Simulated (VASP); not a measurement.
# InAs (F-43m) in VASP: single point with LDA

Aim: the single point of InAs with LDA.

Program: VASP 6.6.1. These are calculated values, not measurements. Logs are shortened: lines on timing, memory, paths and dates and some standing lists are left out, and cuts for length are marked.

## Step 1: The cell of the first run

Symmetry: F-43m, No. 216, cubic system. The conventional cell has a = 6.026 Å, b = 6.026 Å, c = 6.026 Å, α = 90.00°, β = 90.00°, γ = 90.00°. Within 3.4 Å of In (site symmetry -43m) lie 4 As at 2.61 Å. Within 3.4 Å of As (site symmetry -43m) lie 4 In at 2.61 Å.

## Step 2: Single point, LDA

Input file POSCAR:

```
InAs
1.0
    0.0000000000      3.0129536351      3.0129536351
    3.0129536351      0.0000000000      3.0129536351
    3.0129536351      3.0129536351      0.0000000000
In As
1 1
Direct
    0.0000000000      0.0000000000      0.0000000000
    0.2500000000      0.2500000000      0.2500000000
```

Input file INCAR.step1:

```
SYSTEM = InAs
ALGO = Normal
EDIFF = 1E-6
ENCUT = 400
GGA = CA
GGA_COMPAT = .False.
ISIF = 2
ISMEAR = 0
LASPH = .True.
LCHARG = .True.
LORBIT = 11
LREAL = .False.
LWAVE = .False.
NBANDS = 16
NEDOS = 2001
NELM = 120
PREC = Accurate
SIGMA = 0.1
```

Input file KPOINTS.step1:

```
k-points
0
Gamma
  12 12 12
  0 0 0
```

Input file INCAR.step2:

```
SYSTEM = InAs
ALGO = Normal
EDIFF = 1E-6
ENCUT = 400
GGA = CA
GGA_COMPAT = .False.
ICHARG = 11
ISIF = 2
ISMEAR = -5
LASPH = .True.
LCHARG = .False.
LORBIT = 11
LREAL = .False.
LWAVE = .False.
NEDOS = 2001
NELM = 120
PREC = Accurate
SIGMA = 0.1
```

Input file KPOINTS.step2:

```
k-points
0
Gamma
  18 18 18
  0 0 0
```

Potentials or basis: VASP PAW LDA potentials, release 64 (In_d, As).

Started as:

```console
$ cat potpaw_LDA.64/In_d/POTCAR potpaw_LDA.64/As/POTCAR > POTCAR
$ cp INCAR.step1 INCAR
$ cp KPOINTS.step1 KPOINTS
$ mpirun -np 1 vasp_std > vasp.out
$ cp INCAR.step2 INCAR
$ cp KPOINTS.step2 KPOINTS
$ mpirun -np 1 vasp_std > vasp.out
```

OUTCAR:

```text
SYSTEM = InAs
   EDIFF = 1E-6
   ENCUT = 400
   GGA = CA
   ICHARG = 11
   ISIF = 2
   ISMEAR = -5
   LASPH = .True.
   LORBIT = 11
   LREAL = .False.
   NELM = 120
   PREC = Accurate

 ion  position               nearest neighbor table
   1  0.000  0.000  0.000-   2 2.61   2 2.61   2 2.61   2 2.61
   2  0.250  0.250  0.250-   1 2.61   1 2.61   1 2.61   1 2.61

  LATTYP: Found a face centered cubic cell.
 ALAT       =     6.0259072702

  Lattice vectors:

 A1 = (   0.0000000000,   3.0129536351,   3.0129536351)
 A2 = (   3.0129536351,   0.0000000000,   3.0129536351)
 A3 = (   3.0129536351,   3.0129536351,   0.0000000000)

Analysis of symmetry for initial positions (statically):
=====================================================================
 Subroutine PRICEL returns:
 Original cell was already a primitive cell.

 Routine SETGRP: Setting up the symmetry group for a
 face centered cubic supercell.

 Subroutine GETGRP returns: Found 24 space group operations
 (whereof 24 operations were pure point group operations)
 out of a pool of 48 trial point group operations.

The static configuration has the point symmetry T_d .

Analysis of symmetry for dynamics (positions and initial velocities):
=====================================================================
 Subroutine PRICEL returns:
 Original cell was already a primitive cell.

 Routine SETGRP: Setting up the symmetry group for a
 face centered cubic supercell.

 Subroutine GETGRP returns: Found 24 space group operations
 (whereof 24 operations were pure point group operations)
 out of a pool of 48 trial point group operations.

The dynamic configuration has the point symmetry T_d .

 Subroutine INISYM returns: Found 24 space group operations
 (whereof 24 operations are pure point group operations),
 and found     1 'primitive' translations

----------------------------------------------------------------------------------------

                                     Primitive cell

  volume of cell :      54.7025

  direct lattice vectors                    reciprocal lattice vectors
     0.000000000  3.012953635  3.012953635    -0.165950114  0.165950114  0.165950114
     3.012953635  0.000000000  3.012953635     0.165950114 -0.165950114  0.165950114
     3.012953635  3.012953635  0.000000000     0.165950114  0.165950114 -0.165950114

  length of vectors
     4.260959894  4.260959894  4.260959894     0.287434029  0.287434029  0.287434029

  position of ions in fractional coordinates (direct lattice)
     0.000000000  0.000000000  0.000000000
     0.250000000  0.250000000  0.250000000

  ion indices of the primitive-cell ions
   primitive index   ion index
                 1           1
                 2           2
[... 95 lines left out ...]
  volume/ion in A,a.u.               =      27.35       184.58
  Fermi-wavevector in a.u.,A,eV,Ry     =   1.130221  2.135807 17.380063  1.277399
  Thomas-Fermi vector in A             =   2.266916
   LORBIT       =     11    0 simple, 1 ext, 2 COOP (PROOUT), +10 PAW based schemes
   GGA     = CA    functional components
   LHFCALC =     F    Hartree Fock is set to
   AEXX    =    0.0000 exact exchange contribution
   IVDW    =     0    specifies the selected vdW correction
   LEPSILON=     F    determine dielectric tensor
   LRPA    =     F    only Hartree local field effects (RPA)
 non-spin polarized calculation
 Fermi weights with tetrahedron method with Bloechl corrections
  energy-cutoff  :      400.00
  volume of cell :       54.70
 maximum number of plane-waves:      1018

 number of electron      18.0000015 magnetization

 Free energy of the ion-electron system (eV)
  ---------------------------------------------------
  ext. energy  EPLUGINS =         0.00000000
  ---------------------------------------------------
  free energy    TOTEN  =        -9.03116096 eV

  energy without entropy =       -9.03116096  energy(sigma->0) =       -9.03116096

 E-fermi :   4.4458     XC(G=0):  -9.4573

 val. band max:        4.4445077345   @ k =   0.0000   0.0000   0.0000
 cond. band min:       4.4445081517   @ k =   0.0000   0.0000   0.0000
 fundamental gap:      0.0000004172
 Fermi energy:         4.4457799318

 k-point     1 :       0.0000    0.0000    0.0000
  band No.  band energies     occupation
      1      -9.9339      2.00000
      2      -9.9339      2.00000
      3      -9.9339      2.00000
      4      -9.7985      2.00000
      5      -9.7985      2.00000
      6      -7.5375      2.00000
      7       4.1043      2.00000
      8       4.4445      2.00000
      9       4.4445      2.00000
     10       4.4445      0.00001
     11       8.2737      0.00000
     12       8.2737      0.00000
     13       8.2737      0.00000
[... 354 lines left out ...]
  band No.  band energies     occupation
      1     -10.0045      2.00000
      2      -9.9157      2.00000
      3      -9.9123      2.00000
      4      -9.8002      2.00000
      5      -9.7954      2.00000
      6      -6.9324      2.00000
      7       0.7626      2.00000
      8       3.5069      2.00000
      9       3.9904      2.00000
     10       5.8325      0.00000
     11       8.8751      0.00000
     12       8.9040      0.00000
     13       9.5407      0.00000

 [... further k-points ...]

------------------------ aborting loop because EDIFF is reached ----------------------------------------

  FORCE on cell =-STRESS in cart. coord.  units (eV):
  Direction    XX          YY          ZZ          XY          YZ          ZX
  --------------------------------------------------------------------------------------
  -------------------------------------------------------------------------------------
  Total        0.0517776      0.0517776      0.0517776      0.0000000      0.0000000     -0.0000000
  in kB        1.5165087      1.5165087      1.5165087      0.0000000      0.0000000     -0.0000000
  external PRESSURE =       1.5165087 kB  Pullay stress =       0.0000000 kB

 VOLUME and BASIS-vectors are now :
 -----------------------------------------------------------------------------
  energy-cutoff  :      400.00
  volume of cell :       54.70
      direct lattice vectors                 reciprocal lattice vectors
     0.000000000  3.012953635  3.012953635    -0.165950114  0.165950114  0.165950114
     3.012953635  0.000000000  3.012953635     0.165950114 -0.165950114  0.165950114
     3.012953635  3.012953635  0.000000000     0.165950114  0.165950114 -0.165950114

 POSITION                                       TOTAL-FORCE (eV/Angst)
 -----------------------------------------------------------------------------------
      0.00000      0.00000      0.00000         0.000000      0.000000      0.000000
      1.50648      1.50648      1.50648        -0.000000     -0.000000     -0.000000
 -----------------------------------------------------------------------------------
    total drift:                               -0.000000     -0.000000     -0.000000

  FREE ENERGIE OF THE ION-ELECTRON SYSTEM (eV)
  ---------------------------------------------------
  free  energy   TOTEN  =        -9.0311609561 eV

  energy  without entropy=       -9.0311609561  energy(sigma->0) =       -9.03116096

 total charge

# of ion       s       p       d       tot
------------------------------------------
    1        0.865   0.754   9.886  11.505
    2        1.229   1.571   0.023   2.822
--------------------------------------------------
tot          2.093   2.325   9.909  14.328
```

OSZICAR.step1:

```text
N       E                     dE             d eps       ncg     rms          rms(c)
DAV:   1     0.103413055748E+03    0.10341E+03   -0.72111E+03  2312   0.102E+03
DAV:   2    -0.251199492696E+01   -0.10593E+03   -0.10157E+03  2528   0.263E+02
DAV:   3    -0.917751437430E+01   -0.66655E+01   -0.66378E+01  3016   0.696E+01
DAV:   4    -0.934044421971E+01   -0.16293E+00   -0.16290E+00  2832   0.124E+01
DAV:   5    -0.934704628925E+01   -0.66021E-02   -0.66020E-02  3368   0.204E+00    0.476E+00
DAV:   6    -0.907256374624E+01    0.27448E+00   -0.36627E-01  3656   0.105E+01    0.263E+00
DAV:   7    -0.903317238283E+01    0.39391E-01   -0.10661E-01  3248   0.294E+00    0.685E-01
DAV:   8    -0.902981995150E+01    0.33524E-02   -0.11795E-02  2880   0.124E+00    0.223E-01
DAV:   9    -0.902970666178E+01    0.11329E-03   -0.77268E-04  2968   0.230E-01    0.137E-01
DAV:  10    -0.902972765579E+01   -0.20994E-04   -0.11121E-04  3408   0.175E-01    0.678E-02
DAV:  11    -0.902973149350E+01   -0.38377E-05   -0.31246E-05  3440   0.105E-01    0.432E-02
DAV:  12    -0.902972925142E+01    0.22421E-05   -0.43527E-06  2928   0.268E-02    0.649E-03
DAV:  13    -0.902972929074E+01   -0.39321E-07   -0.64775E-07  1592   0.473E-03
   1 F= -.90297293E+01 E0= -.90296547E+01  d E =-.149103E-03
```

Run time: 72 s. Hardware: 1 thread of Intel Xeon 8481C, shared host; peak memory 0.22 GiB.

Results:

- Valence electrons inside the program's atomic spheres: In 11.51; As 2.82

Caveat: spin-orbit coupling is left out, which moves the levels of the heavy elements.
